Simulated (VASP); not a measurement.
# TaSe2 in VASP: single point with PBEsol+D3(BJ)

Aim: the single point of TaSe2 with PBEsol+D3(BJ).

Program: VASP 6.6.1. These are calculated values, not measurements. Logs are shortened: lines on timing, memory, paths and dates and some standing lists are left out, and cuts for length are marked.

### 1 The cell of the first run

The cell holds a slab with vacuum, 3 atoms: a = 3.344 Å, b = 3.344 Å, c = 25.020 Å, α = 90.00°, β = 90.00°, γ = 120.00°.

### 2 Single point, PBEsol+D3(BJ)

Contents of INCAR:

```
PREC = Accurate
ENCUT = 400
EDIFF = 1E-6
ISMEAR = 0
SIGMA = 0.04
LREAL = False
LASPH = True
NELM = 120
ALGO = Normal
ISIF = 2
LWAVE = False
LCHARG = False
LDIPOL = True
IDIPOL = 3
DIPOL = 0.5 0.5 0.374
GGA = PS
IVDW = 12
NBANDS = 18
GGA_COMPAT = False
NELMDL = -8
```

Contents of KPOINTS:

```
Automatic mesh
0
Gamma
  12 12 1
```

Contents of POSCAR:

```
TaSe2
1.0
    3.3444426222      0.0000000000      0.0000000000
   -1.6722213111      2.8963722723      0.0000000000
    0.0000000000      0.0000000000     25.0200000000
Se Ta
2 1
Direct
    0.6666666667      0.3333333333      0.3065852478
    0.6666666667      0.3333333333      0.4414597966
    0.3333333333      0.6666666667      0.3743037268
```

Potentials or basis: VASP PAW PBE potentials, release 64 (Se, Ta_pv).

On the command line:

```
cat potpaw_PBE.64/Se/POTCAR potpaw_PBE.64/Ta_pv/POTCAR > POTCAR
mpirun -np 1 vasp_std > vasp.out
```

OUTCAR:

```text
PREC = Accurate
   ENCUT = 400
   EDIFF = 1E-6
   ISMEAR = 0
   LREAL = False
   LASPH = True
   NELM = 120
   ISIF = 2
   GGA = PS
   IVDW = 12
   NELMDL = -8
 IVDW          = 12

 ion  position               nearest neighbor table
   1  0.667  0.333  0.307-   3 2.57   3 2.57   3 2.57
   2  0.667  0.333  0.441-   3 2.56   3 2.56   3 2.56
   3  0.333  0.667  0.374-   2 2.56   2 2.56   2 2.56   1 2.57   1 2.57   1 2.57

  LATTYP: Found a hexagonal cell.
 ALAT       =     3.3444426222
 C/A-ratio  =     7.4810671990

  Lattice vectors:

 A1 = (   3.3444426222,   0.0000000000,   0.0000000000)
 A2 = (  -1.6722213111,   2.8963722723,   0.0000000000)
 A3 = (   0.0000000000,   0.0000000000,  25.0200000000)

Analysis of symmetry for initial positions (statically):
=====================================================================
 Subroutine PRICEL returns:
 Original cell was already a primitive cell.

 Routine SETGRP: Setting up the symmetry group for a
 hexagonal supercell.

 Subroutine GETGRP returns: Found  6 space group operations
 (whereof  6 operations were pure point group operations)
 out of a pool of 24 trial point group operations.

The static configuration has the point symmetry C_3v.

Analysis of symmetry for dynamics (positions and initial velocities):
=====================================================================
 Subroutine PRICEL returns:
 Original cell was already a primitive cell.

 Routine SETGRP: Setting up the symmetry group for a
 hexagonal supercell.

 Subroutine GETGRP returns: Found  6 space group operations
 (whereof  6 operations were pure point group operations)
 out of a pool of 24 trial point group operations.

The dynamic configuration has the point symmetry C_3v.

 Subroutine INISYM returns: Found  6 space group operations
 (whereof  6 operations are pure point group operations),
 and found     1 'primitive' translations

----------------------------------------------------------------------------------------

                                     Primitive cell

  volume of cell :     242.3625

  direct lattice vectors                    reciprocal lattice vectors
     3.344442622  0.000000000  0.000000000     0.299003485  0.172629743  0.000000000
    -1.672221311  2.896372272  0.000000000     0.000000000  0.345259485  0.000000000
     0.000000000  0.000000000 25.020000000     0.000000000  0.000000000  0.039968026

  length of vectors
     3.344442622  3.344442622 25.020000000     0.345259485  0.345259485  0.039968026

  position of ions in fractional coordinates (direct lattice)
     0.666666667  0.333333333  0.306585248
     0.666666667  0.333333333  0.441459797
     0.333333333  0.666666667  0.374303727

  ion indices of the primitive-cell ions
   primitive index   ion index
                 1           1
                 2           2
                 3           3

----------------------------------------------------------------------------------------

 KPOINTS: Automatic mesh

Automatic generation of k-mesh.
 Grid dimensions read from file:
 generate k-points for:   12   12    1

 Generating k-lattice:

  Cartesian coordinates                     Fractional coordinates (reciprocal lattice)
     0.024916957  0.014385812  0.000000000     0.083333333  0.000000000  0.000000000
     0.000000000  0.028771624  0.000000000     0.000000000  0.083333333  0.000000000
     0.000000000  0.000000000  0.039968026     0.000000000  0.000000000  1.000000000

  Length of vectors
     0.028771624  0.028771624  0.039968026

  Shift w.r.t. Gamma in fractional coordinates (k-lattice)
     0.000000000  0.000000000  0.000000000

 Subroutine IBZKPT returns following result:
 ===========================================

 Found     19 irreducible k-points:

 Following reciprocal coordinates:
            Coordinates               Weight
  0.000000  0.000000  0.000000      1.000000
  0.083333  0.000000  0.000000      6.000000
  0.166667  0.000000  0.000000      6.000000
  0.250000  0.000000  0.000000      6.000000
  0.333333  0.000000  0.000000      6.000000
  0.416667  0.000000  0.000000      6.000000
[... 11 lines left out ...]
  0.333333  0.250000  0.000000     12.000000
  0.333333  0.333333  0.000000      2.000000
   k-points           NKPTS =     19   k-points in BZ     NKDIM =     19   number of bands    NBANDS=     18
   number of dos      NEDOS =    301   number of ions     NIONS =      3
   total plane-waves  NPLWV =  96768
   dimension x,y,z NGX =    24 NGY =   24 NGZ =  168
   dimension x,y,z NGXF=    48 NGYF=   48 NGZF=  336
   ions per type =               2   1
   NGX,Y,Z   is equivalent  to a cutoff of  11.93, 11.93, 11.16 a.u.
   NGXF,Y,Z  is equivalent  to a cutoff of  23.86, 23.86, 22.33 a.u.
 SYSTEM =  unknown system
   PREC   = accura    normal or accurate (medium, high low for compatibility)
   ISTART =      0    job   : 0-new  1-cont  2-samecut
   ICHARG =      2    charge: 1-file 2-atom 10-const
   ISPIN  =      1    spin polarized calculation?
   LNONCOLLINEAR =      F non collinear calculations
   LSORBIT =      F    spin-orbit coupling
   LASPH  =      T    aspherical Exc in radial PAW
   ENCUT  =  400.0 eV  29.40 Ry    5.42 a.u.   5.45  5.45 40.80*2*pi/ulx,y,z
   NELM   =    120;   NELMIN=  2; NELMDL= -8     # of ELM steps
   EDIFF  = 0.1E-05   stopping-criterion for ELM
   LREAL  =      F    real-space projection
   EDIFFG = 0.1E-04   stopping-criterion for IOM
   NSW    =      0    number of steps for IOM
   IBRION =     -1    ionic relax: 0-MD 1-quasi-New 2-CG
   NFREE  =      0    steps in history (QN), initial steepest desc. (CG)
   ISIF   =      2    stress and relaxation
   ISYM   =      2    0-nonsym 1-usesym 2-fastsym
   POTIM  = 0.5000    time-step for ionic-motion
   TEBEG  =    0.0;   TEEND  =   0.0 temperature during run
   PSTRESS=    0.0 pullay stress
   NELECT =      23.0000    total number of electrons
   NUPDOWN=      -1.0000    fix difference up-down
   EMIN   =  10.00;   EMAX   =-10.00  energy-range for DOS
   EFERMI =   0.00;   METHOD = LEGACY
   ISMEAR =     0;   SIGMA  =   0.04  broadening in eV -4-tet -1-fermi 0-gaus
   EFERMI_NEDOS =   21; number of points for ismear=-14 and -15
   IALGO  =     38    algorithm
   IMIX   =      4    mixing-type and parameters
     AMIX     =   0.40;   BMIX     =  1.00
     AMIX_MAG =   1.60;   BMIX_MAG =  1.00
  volume/ion in A,a.u.               =      80.79       545.18
  Fermi-wavevector in a.u.,A,eV,Ry     =   0.746728  1.411111  7.586641  0.557602
  Thomas-Fermi vector in A             =   1.842617
   LORBIT       =      0    0 simple, 1 ext, 2 COOP (PROOUT), +10 PAW based schemes
   GGA     = PS    functional components
   LHFCALC =     F    Hartree Fock is set to
   AEXX    =    0.0000 exact exchange contribution
   IVDW    =    12    specifies the selected vdW correction
   LEPSILON=     F    determine dielectric tensor
   LRPA    =     F    only Hartree local field effects (RPA)
 non-spin polarized calculation
 Gauss-broadening in eV      SIGMA  =   0.04
  energy-cutoff  :      400.00
  volume of cell :      242.36
 maximum number of plane-waves:      4481
 NGX is ok and might be reduce to    24
   NGX = 11   NGY = 11   NGZ = 81

 dipolmoment           0.000000      0.000000      0.000503 electrons x Angstroem

 number of electron      23.0000001 magnetization

 dipolmoment           0.000000      0.000000     -0.001378 electrons x Angstroem

 Free energy of the ion-electron system (eV)
  ---------------------------------------------------
  ext. energy  EPLUGINS =         0.00000000
  ---------------------------------------------------
  free energy    TOTEN  =       -22.62782186 eV

  energy without entropy =      -22.62555764  energy(sigma->0) =      -22.62668975

 E-fermi :  -2.8558     XC(G=0):  -3.1556

 val. band max:       -2.8754288377   @ k =   0.2500   0.1667   0.0000
 cond. band min:      -2.8040943789   @ k =   0.1667   0.0833   0.0000
 fundamental gap:      0.0713344588
 Fermi energy:        -2.8558103207

 k-point     1 :       0.0000    0.0000    0.0000
  band No.  band energies     occupation
      1     -37.2236      2.00000
      2     -37.0814      2.00000
      3     -37.0814      2.00000
      4     -17.1653      2.00000
      5     -15.9022      2.00000
      6      -8.5963      2.00000
[... 10 lines left out ...]
     17       1.6886      0.00000
     18       2.2553      0.00000

 k-point     2 :       0.0833    0.0000    0.0000
  band No.  band energies     occupation
      1     -37.2196      2.00000
      2     -37.1014      2.00000
      3     -37.0860      2.00000
      4     -17.0639      2.00000
      5     -15.8564      2.00000
      6      -8.4635      2.00000
[... 10 lines left out ...]
     17       2.1093      0.00000
     18       2.3948      0.00000

 k-point     3 :       0.1667    0.0000    0.0000
  band No.  band energies     occupation
      1     -37.2086      2.00000
      2     -37.1554      2.00000
      3     -37.0984      2.00000
      4     -16.7745      2.00000
      5     -15.7258      2.00000
      6      -8.0944      2.00000
[... 10 lines left out ...]
     17       2.6129      0.00000
     18       2.7785      0.00000

 k-point     4 :       0.2500    0.0000    0.0000
  band No.  band energies     occupation
      1     -37.2282      2.00000
      2     -37.1935      2.00000
      3     -37.1153      2.00000
      4     -16.3432      2.00000
      5     -15.5323      2.00000
      6      -7.6311      2.00000
[... 270 lines left out ...]
      4     -15.3062      2.00000
      5     -15.0644      2.00000
      6      -7.8692      2.00000
[... 10 lines left out ...]
     17       3.7962      0.00000
     18       4.8251      0.00000

 k-point    18 :       0.3333    0.2500    0.0000
  band No.  band energies     occupation
      1     -37.3211      2.00000
      2     -37.2326      2.00000
      3     -37.1577      2.00000
      4     -15.0823      2.00000
      5     -14.9599      2.00000
      6      -7.9078      2.00000
[... 10 lines left out ...]
     17       3.2636      0.00000
     18       4.6779      0.00000

 k-point    19 :       0.3333    0.3333    0.0000
  band No.  band energies     occupation
      1     -37.2994      2.00000
      2     -37.2663      2.00000
      3     -37.1557      2.00000
      4     -15.0028      2.00000
      5     -14.9172      2.00000
      6      -7.7196      2.00000
[... 10 lines left out ...]
     17       3.4231      0.00000
     18       4.1339      0.00000

------------------------ aborting loop because EDIFF is reached ----------------------------------------

 vacuum level on the upper side and lower side of the slab       (xc-potential included)        -0.021         0.004

 Edisp (eV)   -0.85051

 E8    (eV) :    -0.5978

  FORCE on cell =-STRESS in cart. coord.  units (eV):
  Direction    XX          YY          ZZ          XY          YZ          ZX
  --------------------------------------------------------------------------------------
  -------------------------------------------------------------------------------------
  Total       1.47767     1.47767     0.16954    -0.00000    -0.00000     0.00000
  in kB       9.76836     9.76836     1.12080    -0.00000    -0.00000     0.00000
  external pressure =        6.89 kB  Pullay stress =        0.00 kB

 VOLUME and BASIS-vectors are now :
 -----------------------------------------------------------------------------
  energy-cutoff  :      400.00
  volume of cell :      242.36
      direct lattice vectors                 reciprocal lattice vectors
     3.344442622  0.000000000  0.000000000     0.299003485  0.172629743  0.000000000
    -1.672221311  2.896372272  0.000000000     0.000000000  0.345259485  0.000000000
     0.000000000  0.000000000 25.020000000     0.000000000  0.000000000  0.039968026

 POSITION                                       TOTAL-FORCE (eV/Angst)
 -----------------------------------------------------------------------------------
      1.67222      0.96546      7.67076        -0.000000      0.000000      0.020819
      1.67222      0.96546     11.04532        -0.000000      0.000000      0.139804
     -0.00000      1.93091      9.36508         0.000000      0.000000     -0.160623
 -----------------------------------------------------------------------------------
    total drift:                                0.000000     -0.000000     -0.000275

  FREE ENERGIE OF THE ION-ELECTRON SYSTEM (eV)
  ---------------------------------------------------
  free  energy   TOTEN  =       -23.4783334708 eV

  energy  without entropy=      -23.4760692536  energy(sigma->0) =      -23.47720136

 vacuum level on the upper side and lower side of the slab         2.428         2.458
```

Wall time 60 s (1 thread of Intel Xeon 8481C, shared host); peak memory 0.33 GiB.

What came out:

| Quantity | Value |
| --- | --- |
| Free energy | -23.4783 eV |
| Largest force | 0.161 eV/Å |
| Band gap on the k mesh | zero (an odd number of electrons rules out a gap without spin polarisation) |
| Dispersion energy per atom | -0.284 eV |

Forces on the atoms (eV/Å):
```
Se   0.000  0.000  0.021
Se   0.000  0.000  0.140
Ta   0.000  0.000 -0.161
```

Levels at points of the mesh, in eV from the Fermi level:
```
           k point  band 7  band 8  band 9  band 10  band 11  band 12  band 13  band 14  band 15  band 16
(0.00, 0.00, 0.00)   -1.81   -1.73   -1.73    -0.58    -0.58     0.48     3.56     3.56     3.63     3.63
(0.50, 0.00, 0.00)   -4.62   -3.69   -2.41    -1.69    -0.61    -0.41     3.64     3.83     4.28     4.99
```

Caveat: the PAW data sets were made with another functional, which shifts forces and pressure a little; spin-orbit coupling is left out, which moves the levels of the heavy elements; an odd number of electrons without spin polarisation forces a metal; a magnetic or distorted state may lie lower.

The gap in the log of VASP goes by the Fermi energy; the results here count the filled bands.